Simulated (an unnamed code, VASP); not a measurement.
**TaNiN in VASP and in the unnamed code**

```
CELL_PARAMETERS angstrom
2.94186 0.00000 0.00000
0.00000 2.94186 0.00000
0.00000 0.00000 7.44776
ATOMIC_POSITIONS crystal
Ni 0.00000 0.50000 0.90000
Ni 0.50000 0.00000 0.10000
Ta 0.00000 0.50000 0.33500
Ta 0.50000 0.00000 0.66500
N 0.00000 0.50000 0.61700
N 0.50000 0.00000 0.38300
```

Alike in both runs: task relaxation of cell and atoms; functional PBE; k mesh 6 × 6 × 3; no spin polarisation.

```csv
,VASP,unnamed code
version,VASP 6.6.1,unnamed code
potentials or method,"VASP PAW PBE potentials, release 64 (Ni, Ta_pv, N)",PAW plane waves
plane-wave cutoff (eV),600,420
occupations,"fermi-dirac, width 0.1 eV",fermi-dirac
valence electrons in the cell,52,72
```

VASP gave:

- gap on the k mesh at the Fermi level, each at its own relaxed structure (eV): none
- relaxed volume (Å³/atom): 10.91
- relaxed length of the cell vector where the two differ most in proportion (Å): 7.084

Problem. Which values does the unnamed code return?

Solution. gap on the k mesh at the Fermi level, each at its own relaxed structure (eV): none; relaxed volume (Å³/atom): 10.90; relaxed length of the cell vector where the two differ most in proportion (Å): 7.082.

A gap of «none» marks a metal or a gap that the smearing closes. VASP's potentials hold 52 valence electrons a cell and the unnamed code's 72, so a difference there can come from the potentials and not from the codes.

Neither program's run includes spin-orbit coupling.
